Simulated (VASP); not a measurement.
Write the native input for VASP 6.6.1 that does the following.

```yaml
Task: relaxation of cell and atoms
Functional: PBEsol
Potentials_or_basis: VASP PAW PBE potentials, release 64 (Si, Ni)
Cutoff: 600 eV
k_mesh: 14 × 14 × 14
Occupations: gaussian, width 0.1 eV
Spin: no spin polarisation
Target_pressure: 4 GPa
Dipole_correction: no
Further_INCAR_settings: ALGO = Normal; EDIFF = 1e-07; IBRION = 2; EDIFFG = -0.008; NSW = 70; ISIF = 3
```

The structure of Si2Ni lies in POSCAR:

```
Si2Ni
1.0
    0.0000000000      2.6740618379      2.6740618379
    2.6740618379      0.0000000000      2.6740618379
    2.6740618379      2.6740618379      0.0000000000
Si Ni
2 1
Direct
    0.2500000000      0.2500000000      0.2500000000
    0.7500000000      0.7500000000      0.7500000000
    0.0000000000      0.0000000000      0.0000000000
```

The input as run:

INCAR

```
  PREC = Accurate
  ENCUT = 600
  EDIFF = 1E-7
  ISMEAR = 0
  SIGMA = 0.1
  LREAL = F
  LASPH = T
  NELM = 80
  ALGO = Normal
  ISIF = 3
  LWAVE = F
  LCHARG = F
  GGA = PS
  IBRION = 2
  NSW = 70
  EDIFFG = -0.008
  PSTRESS = 40.0
```

KPOINTS

```
Automatic mesh
0
Gamma
  14 14 14
```

Potentials or basis: VASP PAW PBE potentials, release 64 (Si, Ni).

Launch:

```sh
$ cat potpaw_PBE.64/Si/POTCAR potpaw_PBE.64/Ni/POTCAR > POTCAR
$ mpirun -np 1 vasp_std > vasp.out
```

It gave:

* Relaxed volume: 12.76 Å³/atom
* Relaxed cell: a = 3.783 Å, b = 3.783 Å, c = 3.783 Å, α = 60.00°, β = 60.00°, γ = 60.00°
* Space group after relaxing (to 0.1 Å): Fm-3m (No. 225)
* Energy change on relaxing (the run minimises the enthalpy): -0.3 meV/atom
* Ionic steps: 3
* Pressure after relaxing: 4.0 GPa
* Band gap on the k mesh: zero (bands 9 and 10 overlap by 2.13 eV)

Caveat: the cell is relaxed towards a set pressure, so the run minimises the enthalpy, not the energy; the PAW data sets were made with another functional, which shifts forces and pressure a little.

Wall time 3.1 min on 1 thread of Intel(R) Xeon(R) Platinum 8488C (Sapphire Rapids) (shared host), peak memory 0.21 GiB.
